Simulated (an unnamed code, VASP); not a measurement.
FeO: VASP beside the unnamed code

Contents of INCAR:

```
ALGO = Normal
EDIFF = 1E-6
ENCUT = 600
GGA = PE
GGA_COMPAT = F
ISIF = 2
ISMEAR = -1
ISPIN = 2
LASPH = T
LCHARG = T
LELF = T
LMAXMIX = 4
LORBIT = 11
LREAL = F
LVHAR = T
LWAVE = F
MAGMOM = 3 0
NBANDS = 22
NELM = 200
PREC = Accurate
SIGMA = 0.05
```

KPOINTS

```
k-points
0
Gamma
  10 10 10
```

The input POSCAR:

```
FeO
1.0
    2.6297712576      0.0000000000      0.0000000000
    0.0000000000      2.6297712576      0.0000000000
    0.0000000000      0.0000000000      2.6297712576
Fe O
1 1
Direct
    0.0000000000      0.0000000000      0.0000000000
    0.5000000000      0.5000000000      0.5000000000
```

File input.yaml:

```yaml
crystal:
  lattice:
    - [2.6297712576, 0.0, 0.0]
    - [0.0, 2.6297712576, 0.0]
    - [0.0, 0.0, 2.6297712576]
  atoms:
    - { symbol: Fe, position: [0.0, 0.0, 0.0], spin: 3.0 }
    - { symbol: O, position: [0.5, 0.5, 0.5] }
hamiltonian:
  xc: pbe
  pseudopotentials: { kind: paw }
magnetization:
  spin_polarized: true
kpoints:
  mp_grid: { grid: [10, 10, 10] }
scf:
  occupations: { method: fermi_dirac, width: 0.05 }
output:
  forces: true
  stress: true
  eigenvalues: true
```

Alike in both runs: task single point; functional PBE; k mesh 10 × 10 × 10; occupations fermi-dirac, width 0.05 eV; collinear spin.

|  | VASP | unnamed code |
| --- | --- | --- |
| version | VASP 6.6.1 | unnamed code |
| potentials or method | VASP PAW PBE potentials, release 64 (Fe_sv, O) | unnamed-code PAW |
| plane-wave cutoff (eV) | 600 | 420 |
| valence electrons in the cell | 22 | 22 |

```csv
,VASP,unnamed code,unnamed code less VASP
gap on the k mesh at the Fermi level (eV),none,none,-
net moment per atom (μB),2.00,2.00,0.000
size of the moment on the site where the two differ most (μB),3.41,3.45,+0.034
```

Site moments also hang on the region over which each program counts them. A gap of «none» marks a metal or a gap that the smearing closes.

Run times:

|  | VASP | unnamed code |
| --- | --- | --- |
| wall time | not given | 2 s |
| run on | 1 core | 2 threads |
| processor | Intel Xeon Platinum 8488C (Sapphire Rapids) | Arm Neoverse V2 |
| launch command | `mpirun -np 1 vasp_std > vasp.out` | `dft run input.yaml --threads 2 --pin off --max-ram 5632MiB --backend cpu --events-out ev --progress --plain --runs-dir out` |

Each time is that of a single run on a host shared with other jobs, which can slow it. A run may also have computed things that aren't shown. The unnamed code was a development build. These times show the scale of the cost.
